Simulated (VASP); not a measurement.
A run of VASP 6.6.1 is set up as follows.

INCAR

```
ALGO = Normal ; EDIFF = 1E-7
EDIFFG = -0.08 ; ENCUT = 500
GGA = PE ; GGA_COMPAT = F
IBRION = 2 ; ISIF = 3
ISMEAR = 0 ; LASPH = T
LCHARG = F ; LREAL = F
LWAVE = F ; NELM = 120
NELMIN = 4 ; NSW = 36
PREC = Accurate ; SIGMA = 0.2
```

The input KPOINTS:

```
k-points
0
Gamma
  5 5 2
```

Contents of POSCAR:

```
NaSi2P3
1.0
    3.7651781400      0.0000000000      0.0000000000
   -1.8825890700      3.2607399200      0.0000000000
    0.0000000000      0.0000000000      9.2130443600
Na Si P
1 2 3
Direct
    0.0000000000      0.0000000000      0.0000000000
    0.3333333300      0.6666666700      0.6710991300
    0.6666666700      0.3333333300      0.3289008700
    0.3333333300      0.6666666700      0.1707497400
    0.6666666700      0.3333333300      0.8292502600
    0.0000000000      0.0000000000      0.5000000000
```

Potentials or basis: VASP PAW PBE potentials, release 64 (Na_pv, Si, P).

Launch:

```bash
$ cat potpaw_PBE.64/Na_pv/POTCAR potpaw_PBE.64/Si/POTCAR potpaw_PBE.64/P/POTCAR > POTCAR
$ mpirun -np 1 vasp_std > vasp.out
```

Q: Predict the relaxed volume.

A: 17.42 Å³/atom.

Q: Estimate the relaxed cell.

A: a = 3.493 Å, b = 3.493 Å, c = 9.890 Å, α = 90.00°, β = 90.00°, γ = 120.00°.

Q: Predict the band gap on the k mesh.

A: Zero (bands 15 and 16 overlap by 0.49 eV).

Final structure:
```yaml
crystal:
  lattice:
    - [3.49341, 0.00000, 0.00000]
    - [-1.74671, 3.02538, 0.00000]
    - [0.00000, 0.00000, 9.88995]
  atoms:
    - { symbol: Na, position: [0.00000, 0.00000, 0.00000] }
    - { symbol: Si, position: [0.33333, 0.66667, 0.65933] }
    - { symbol: Si, position: [0.66667, 0.33333, 0.34067] }
    - { symbol: P, position: [0.33333, 0.66667, 0.22193] }
    - { symbol: P, position: [0.66667, 0.33333, 0.77807] }
    - { symbol: P, position: [0.00000, 0.00000, 0.50000] }
```

Caveat: the k points lie up to 0.42 Å⁻¹ apart in the final cell; semilocal functionals underestimate gaps, and a narrow one can read as zero.

Cost: the PBE cell relaxation behind this (6 atoms in its input) took 3.1 min on one MPI rank of Intel Xeon (Emerald Rapids). The host was shared with other jobs, which can slow a run.
